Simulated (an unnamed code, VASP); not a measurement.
# Two plane-wave programs on TiC

```
CELL_PARAMETERS angstrom
0.00000 2.16572 2.16572
2.16572 0.00000 2.16572
2.16572 2.16572 0.00000
ATOMIC_POSITIONS crystal
Ti 0.00000 0.00000 0.00000
C 0.50000 0.50000 0.50000
```

Alike in both runs: task single point; functional r2SCAN; k mesh 8 × 8 × 8; occupations gaussian, width 0.1 eV; no spin polarisation.

|  | VASP | unnamed code |
| --- | --- | --- |
| version | VASP 6.6.1 | unnamed code |
| potentials or method | VASP PAW PBE potentials, release 64 (Ti_sv, C) | scalar-relativistic, plane waves, PAW |
| plane-wave cutoff (eV) | 520 | 500 |
| valence electrons in the cell | 16 | 16 |

|  | VASP | unnamed code | unnamed code less VASP |
| --- | --- | --- | --- |
| gap on the k mesh at the Fermi level (eV) | none | none | - |
| pressure (GPa) | 0.3 | -0.5 | -0.81 |

VASP's potentials were made for PBE, not for r2SCAN. A gap of «none» marks a metal or a gap that the smearing closes.

Run times:

- unnamed code: 1 s of wall time on 4 threads of an Arm Neoverse V2, started by `dft run input.yaml --threads 4 --pin off --max-ram 10240MiB --backend cpu --events-out ev --progress --plain --runs-dir out`.

Each run was timed once on a host shared with other jobs, which can slow it. A run may also have computed things that aren't shown. The unnamed code was a development build. These times show the scale of the cost.
